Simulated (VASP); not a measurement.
Input of a VASP 6.6.1 run:

File INCAR:

```
PREC = Accurate
ENCUT = 500
EDIFF = 1E-6
ISMEAR = 0
SIGMA = 0.01
LREAL = False
LASPH = True
NELM = 120
ALGO = Normal
ISIF = 2
LWAVE = False
LCHARG = True
GGA = PS
LELF = True
LVHAR = True
NBANDS = 46
GGA_COMPAT = False
```

The input KPOINTS:

```
Automatic mesh
0
Gamma
  3 3 1
```

POSCAR

```
ZnS
1.0
    3.8227000000      0.0000000000      0.0000000000
   -1.9113500000      3.3105553100      0.0000000000
    0.0000000000      0.0000000000     12.5200000000
Zn S
4 4
Direct
    0.0000000000      0.0000000000      0.0000000000
    0.0000000000      0.0000000000      0.5000000000
    0.3333333328      0.6666666657      0.2500000000
    0.6666666672      0.3333333343      0.7500000000
    0.0000000000      0.0000000000      0.1875000000
    0.0000000000      0.0000000000      0.6875000000
    0.3333333328      0.6666666657      0.4375000000
    0.6666666672      0.3333333343      0.9375000000
```

Potentials or basis: VASP PAW PBE potentials, release 64 (Zn, S).

Command:

```sh
$ cat potpaw_PBE.64/Zn/POTCAR potpaw_PBE.64/S/POTCAR > POTCAR
$ mpirun -np 1 vasp_std > vasp.out
```

(1) Predict the largest force.

(2) Predict the band gap on the k mesh.

(3) Estimate the pressure.

## Answers

(1) 0.101 eV/Å.

(2) 1.97 eV.

(3) -1.4 GPa.

Caveat: the k points lie up to 0.63 Å⁻¹ apart; the PAW data sets were made with another functional, which shifts forces and pressure a little.

The PBEsol single point behind this (8 atoms in its input) took 37 s of wall time on one MPI rank of Intel Xeon 8259CL. The host was shared with other jobs.
